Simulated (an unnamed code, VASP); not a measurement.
# Na3ScTe in VASP and in the unnamed code

INCAR

```
SYSTEM = Na3ScTe
PREC = Accurate
ENCUT = 600
EDIFF = 1E-6
ISMEAR = 0
SIGMA = 0.1
LREAL = .FALSE.
LASPH = .TRUE.
NELM = 100
ALGO = Normal
ISIF = 3
LWAVE = .FALSE.
LCHARG = .FALSE.
GGA = PE
IBRION = 2
NSW = 90
EDIFFG = -0.04
```

KPOINTS

```
Automatic mesh
0
G
  4 4 4
  0 0 0
```

File POSCAR:

```
Na3ScTe
1.0
    4.6405933300      0.0000000000      0.0000000000
    0.0000000000      4.6405933300      0.0000000000
    0.0000000000      0.0000000000      4.7969608000
Na Sc Te
3 1 1
Direct
    0.5000000000      0.0000000000      0.0263094300
    0.0000000000      0.0000000000      0.4318092100
    0.0000000000      0.5000000000      0.0263094300
    0.5000000000      0.5000000000      0.5027112200
    0.0000000000      0.0000000000      0.0128607100
```

Input for the unnamed code:

```yaml
crystal:
  lattice:
    - [4.64059333, 0.0, 0.0]
    - [0.0, 4.64059333, 0.0]
    - [0.0, 0.0, 4.7969608]
  atoms:
    - { symbol: Na, position: [0.5, 0.0, 0.02630943] }
    - { symbol: Na, position: [0.0, 0.0, 0.43180921] }
    - { symbol: Na, position: [0.0, 0.5, 0.02630943] }
    - { symbol: Sc, position: [0.5, 0.5, 0.50271122] }
    - { symbol: Te, position: [0.0, 0.0, 0.01286071] }
basis:
  ecutwfc: 420
kpoints:
  mp_grid: { grid: [4, 4, 4] }
hamiltonian:
  xc: pbe
scf:
  occupations: { method: gaussian, width: 0.1 }
  lower_state_search: "off"
output:
  forces: true
  stress: true
  eigenvalues: true
relax:
  adjacent_minimum: "off"
  f_tol: 0.04
  max_steps: 70
  cell: { stress_tol: 0.4 }
```

Alike in both runs: task relaxation of cell and atoms; functional PBE; k mesh 4 × 4 × 4; occupations gaussian, width 0.1 eV; no spin polarisation.

|  | VASP | unnamed code |
| --- | --- | --- |
| version | VASP 6.6.1 | unnamed code |
| potentials or method | VASP PAW PBE potentials, release 64 (Na_pv, Sc_sv, Te), cutoff 600 eV | scalar-relativistic, plane waves, PAW |
| valence electrons in the cell | 38 | 54 |

The unnamed code gave:

* gap on the k mesh at the Fermi level, each at its own relaxed structure (eV): none
* relaxed volume (Å³/atom): 32.00
* relaxed cell length with the largest relative difference (Å): 8.989

Problem. What did VASP give for the same quantities?

Solution. gap on the k mesh at the Fermi level, each at its own relaxed structure (eV): none; relaxed volume (Å³/atom): 29.14; relaxed cell length with the largest relative difference (Å): 8.118.

A gap of «none» marks a metal or a gap that the smearing closes. One of these differences is far larger than is usual between the two programs; its cause wasn't traced. VASP's potentials hold 38 valence electrons a cell and the unnamed code's 54, so a difference there can come from the potentials and not from the codes.

Neither program's run includes spin-orbit coupling. Noted on VASP's run: the volume moved by over 15 %.

Cost of the runs:

- unnamed code: 206 s of wall time on 1 thread of an Intel Xeon at 2.7 GHz, started by `dft run input.yaml --threads 1 --pin off --max-ram 2560MiB --backend cpu --events-out ev --progress --plain --runs-dir out`.

Each run was timed once on a shared host, so it is rough. The unnamed code's time covers its whole relaxation, of 29 steps. The unnamed code was a development build. These times show the scale of the cost.
